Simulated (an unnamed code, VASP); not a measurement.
**ZrH in VASP and in the unnamed code**

Contents of POSCAR:

```
ZrH
1.0
    2.9833683626      0.0000000000      0.0000000000
    0.0000000000      2.9833683626      0.0000000000
    0.0000000000      0.0000000000      4.9480000000
Zr H
2 2
Direct
    0.0000000000      0.5000000000      0.0000000000
    0.5000000000      0.0000000000      0.5000000000
    0.0000000000      0.0000000000      0.7500000000
    0.0000000000      0.0000000000      0.2500000000
```

The input INCAR.step1:

```
ALGO     = Normal         # electronic algorithm
EDIFF    = 1E-5           # SCF threshold, eV
ENCUT    = 550            # plane-wave cutoff, eV
GGA      = PE             # functional
GGA_COMPAT= F            
ISMEAR   = 0              # smearing method
LASPH    = T              # aspherical terms in the spheres
LCHARG   = F              # write CHGCAR
LREAL    = F              # projectors in reciprocal space
LWAVE    = T              # write WAVECAR
NBANDS   = 21             # bands
NELM     = 120            # most SCF steps
PREC     = Accurate       # precision mode
SIGMA    = 0.15           # smearing width, eV
```

Contents of INCAR.step2:

```
ALGO     = Normal         # electronic algorithm
EDIFF    = 1E-6           # SCF threshold, eV
ENCUT    = 550            # plane-wave cutoff, eV
GGA_COMPAT= F            
ISIF     = 2              # what is computed and relaxed
ISMEAR   = 0              # smearing method
ISTART   = 1            
LASPH    = T              # aspherical terms in the spheres
LCHARG   = T              # write CHGCAR
LELF     = T              # ELF
LMIXTAU  = T            
LREAL    = F              # projectors in reciprocal space
LVHAR    = T            
LWAVE    = F              # write WAVECAR
METAGGA  = R2SCAN         # meta-GGA
NBANDS   = 21             # bands
NELM     = 120            # most SCF steps
PREC     = Accurate       # precision mode
SIGMA    = 0.15           # smearing width, eV
```

The input KPOINTS:

```
k-points
0
Gamma
  14 14 10
```

Input for the unnamed code:

```yaml
crystal:
  lattice:
    - [2.9833683626, 0.0, 0.0]
    - [0.0, 2.9833683626, 0.0]
    - [0.0, 0.0, 4.948]
  atoms:
    - { symbol: Zr, position: [0.0, 0.5, 0.0] }
    - { symbol: Zr, position: [0.5, 0.0, 0.5] }
    - { symbol: H, position: [0.0, 0.0, 0.75] }
    - { symbol: H, position: [0.0, 0.0, 0.25] }
basis:
  ecutwfc: 500
kpoints:
  mp_grid: { grid: [14, 14, 10] }
hamiltonian:
  xc: r2scan
scf:
  occupations: { method: gaussian, width: 0.15 }
output:
  forces: true
  stress: true
  eigenvalues: true
  write_density: true
  write_potential: true
  elf: true
  volumetric_format: npy
```

Change from the starting cell: strain -0.080 along x and y, +0.000 along z, atoms carried along.

Alike in both runs: task single point; functional r2SCAN; k mesh 14 × 14 × 10; occupations gaussian, width 0.15 eV; no spin polarisation.

|  | VASP | unnamed code |
| --- | --- | --- |
| version | VASP 6.6.1 | unnamed code |
| potentials or method | VASP PAW PBE potentials, release 64 (Zr_sv, H) | scalar-relativistic, plane waves, PAW |
| plane-wave cutoff (eV) | 550 | 500 |
| valence electrons in the cell | 26 | 26 |

VASP gave:

```
gap on the k mesh at the Fermi level (eV)                     : none
pressure (GPa)                                                : 27.1
traceless stress, the component that is largest in VASP (GPa) : -3.19
```

**Question.** Estimate the unnamed code's values.

**Answer.** gap on the k mesh at the Fermi level (eV): none; pressure (GPa): 27.1; traceless stress, the component that is largest in VASP (GPa): -3.14.

VASP's potentials were made for PBE, not for r2SCAN. A gap of «none» marks a metal or a gap that the smearing closes.

Cost of the runs:

- unnamed code: 12 s of wall time on 1 thread of a virtual AMD Turin (Zen 5), started by `dft run input.yaml --threads 1 --pin off --max-ram 2560MiB --backend cpu --events-out ev --progress --plain --runs-dir out`.

Each time is that of a single run on a host shared with other jobs, which can slow it. A run may also have computed things that aren't shown. The unnamed code was a development build.
